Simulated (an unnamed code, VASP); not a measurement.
# FeO in VASP and in the unnamed code

The input INCAR:

```
SYSTEM = FeO
  PREC = Accurate
  ENCUT = 520
  EDIFF = 1E-6
  ISMEAR = -1
  SIGMA = 0.05
  LREAL = .False.
  LASPH = .True.
  NELM = 150
  ALGO = Normal
  ISIF = 2
  LWAVE = .False.
  LCHARG = .True.
  ISPIN = 2
  MAGMOM = 3 0
  LORBIT = 11
  LMAXMIX = 4
  GGA = PE
  LELF = .True.
  LVHAR = .True.
  NBANDS = 18
```

Contents of KPOINTS:

```
Automatic mesh
0
Gamma
  11 11 11
  0 0 0
```

POSCAR

```
FeO
1.0
    0.0000000000      2.1554001600      2.1554001600
    2.1554001600      0.0000000000      2.1554001600
    2.1554001600      2.1554001600      0.0000000000
Fe O
1 1
Direct
    0.0105020000     -0.0002270000      0.0210580000
    0.5140650000      0.5129880000      0.4906050000
```

The input input.yaml:

```yaml
crystal:
  lattice:
    - [0.0, 2.15540016, 2.15540016]
    - [2.15540016, 0.0, 2.15540016]
    - [2.15540016, 2.15540016, 0.0]
  atoms:
    - { symbol: Fe, position: [0.010502, -0.000227, 0.021058], spin: 3.0 }
    - { symbol: O, position: [0.514065, 0.512988, 0.490605] }
kpoints:
  mp_grid: { grid: [11, 11, 11] }
scf:
  occupations: { method: fermi_dirac, width: 0.05 }
hamiltonian:
  xc: pbe
  pseudopotentials: { kind: all_electron, lapw: { basis_error: 0.001 } }
magnetization:
  spin_polarized: true
output:
  forces: true
  stress: true
  eigenvalues: true
  populations: true
```

Change from the starting cell: atoms moved at random, drawn with an rms of 0.05 Å.

Alike in both runs: task single point; functional PBE; k mesh 11 × 11 × 11; occupations fermi-dirac, width 0.05 eV; collinear spin.

```csv
,VASP,unnamed code
version,VASP 6.6.1,unnamed code
potentials or method,"VASP PAW PBE potentials, release 64 (Fe, O), cutoff 520 eV","all-electron LAPW, scalar-relativistic"
```

VASP gave:

```
gap on the k mesh at the Fermi level (eV)                     : none
pressure (GPa)                                                : 0.4
traceless stress, the component that is largest in VASP (GPa) : 0.37
rms of the force components (eV/Å)                            : 0.137
net moment per atom (μB)                                      : 2.00
size of the moment on the site where the two differ most (μB) : 0.30
```

Which values does the unnamed code return?

gap on the k mesh at the Fermi level (eV): none; pressure (GPa): 0.2; traceless stress, the component that is largest in VASP (GPa): 0.36; rms of the force components (eV/Å): 0.134; net moment per atom (μB): 2.00; size of the moment on the site where the two differ most (μB): 0.32.

Site moments also hang on the region over which each program counts them. Atom by atom the forces differ by 0.003 eV/Å (rms over components). A gap of «none» marks a metal or a gap that the smearing closes. The unnamed code ran all-electron here, and VASP with PAW potentials.

How long it took:

|  | VASP | unnamed code |
| --- | --- | --- |
| wall time | not given | 232 s |
| run on | 1 core | 2 threads |
| processor | Intel Xeon 8259CL | Arm Neoverse V1 |
| launch command | `mpirun -np 1 vasp_std > vasp.out` | `dft run input.yaml --threads 2 --pin off --max-ram 6144MiB --backend cpu --events-out ev --progress --plain --runs-dir out` |

Each run was timed once on a host shared with other jobs, which can slow it. A time includes anything else that the run computed. The unnamed code was a development build. These times show the scale of the cost.
